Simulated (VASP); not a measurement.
The system is ReO3F (Re(O)3(F)), in a box.

```
Re O F
1.0
    11.09000    0.00000    0.00000
     0.00000   11.09000    0.00000
     0.00000    0.00000   11.09000
Re O F
1 3 1
Direct
  0.50297 0.49674 0.50297
  0.59394 0.58260 0.59394
  0.41711 0.40577 0.59394
  0.59394 0.40577 0.41711
  0.40577 0.59394 0.40577
```

Base run:

* Program: VASP 6.6.1
* Functional: PBE
* Potentials or basis: VASP PAW PBE potentials, release 64 (Re, O, F)
* Cutoff: 520 eV
* k mesh: 1 × 1 × 1
* Occupations: gaussian, width 0.01 eV
* Spin: no spin polarisation

Its results: gap between the frontier levels 4.22 eV; largest force 0.377 eV/Å.

Question: The run is repeated on the same cell with these changes: potentials or basis from VASP PAW PBE potentials, release 64 (Re, O, F) to VASP PAW PBE potentials, release 64 (Re_sv_GW, O, F); further incar settings from ALGO = Normal; EDIFF = 1e-06; NBANDS = 24 to ALGO = Normal; EDIFF = 1e-06; NBANDS = 28; NELMDL = -8; valence electrons from 32 to 40. What comes out?

Answer: Gap between the frontier levels 4.28 eV; largest force 0.248 eV/Å.

Caveats: spin-orbit coupling is left out, which moves the levels of the heavy elements.

Cost: of two timed runs behind this (PBE single point; inputs of 5 atoms), the shorter took 78 s of wall time and the longer 99 s, on one MPI rank of AMD EPYC 9R45 (Zen 5) or Intel Xeon Platinum 8559C (Emerald Rapids). Launch command: `mpirun -np 1 vasp_gam > vasp.out`. The hosts were shared with other jobs, which can slow a run.
